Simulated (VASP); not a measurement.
Wanted: the native input for a VASP 6.6.1 run.

| Item | Value |
| --- | --- |
| Task | relaxation of cell and atoms |
| Functional | LDA |
| Potentials or basis | VASP PAW LDA potentials, release 64 (B) |
| Cutoff | 500 eV |
| k mesh | 23 × 23 × 23 |
| Occupations | fermi-dirac, width 0.08 eV |
| Spin | no spin polarisation |
| Target pressure | 330 GPa |
| Dipole correction | no |
| Further INCAR settings | ALGO = Normal; EDIFF = 1e-07; IBRION = 2; EDIFFG = -0.005; NSW = 32; ISIF = 3 |

The structure of B lies in POSCAR:

```
B
1.0
    1.5638847423      0.0000000000      0.0000000000
    0.0000000000      1.5638847423      0.0000000000
    0.0000000000      0.0000000000      1.5638847423
B
1
Direct
    0.0000000000      0.0000000000      0.0000000000
```

This isn't the form of B at room conditions, which is rhombohedral.

The input as run:

INCAR

```
PREC     = Accurate       # precision mode
ENCUT    = 500            # plane-wave cutoff, eV
EDIFF    = 1E-7           # SCF threshold, eV
ISMEAR   = -1             # smearing method
SIGMA    = 0.08           # smearing width, eV
LREAL    = F              # projectors in reciprocal space
LASPH    = T              # aspherical terms in the spheres
NELM     = 120            # most SCF steps
ALGO     = Normal         # electronic algorithm
ISIF     = 3              # what is computed and relaxed
LWAVE    = F              # write WAVECAR
LCHARG   = F              # write CHGCAR
GGA      = CA             # functional
IBRION   = 2              # ionic algorithm
NSW      = 32             # ionic steps
EDIFFG   = -0.005         # ionic threshold
PSTRESS  = 3300.0       
GGA_COMPAT= F            
NELMIN   = 4
```

KPOINTS

```
regular mesh
0
Gamma
  23 23 23
```

Potentials or basis: VASP PAW LDA potentials, release 64 (B).

The run is started by

```bash
$ cat potpaw_LDA.64/B/POTCAR > POTCAR
$ mpirun -np 1 vasp_std > vasp.out
```

It gave:

* Relaxed volume: 3.83 Å³/atom
* Relaxed cell: a = 1.565 Å, b = 1.565 Å, c = 1.565 Å, α = 90.00°, β = 90.00°, γ = 90.00°
* Space group after relaxing (to 0.1 Å): Pm-3m (No. 221)
* Energy change on relaxing (the run minimises the enthalpy): -13.0 meV/atom
* Ionic steps: 3
* Pressure after relaxing: 330.0 GPa
* Band gap on the k mesh: zero (an odd number of electrons rules out a gap without spin polarisation)

Caveat: the cell is relaxed towards a set pressure, so the run minimises the enthalpy, not the energy; an odd number of electrons without spin polarisation forces a metal; a magnetic or distorted state may lie lower.

It took 5.4 s on 1 thread of Intel Xeon 8481C, with other jobs on the host, peak memory 0.1 GiB.
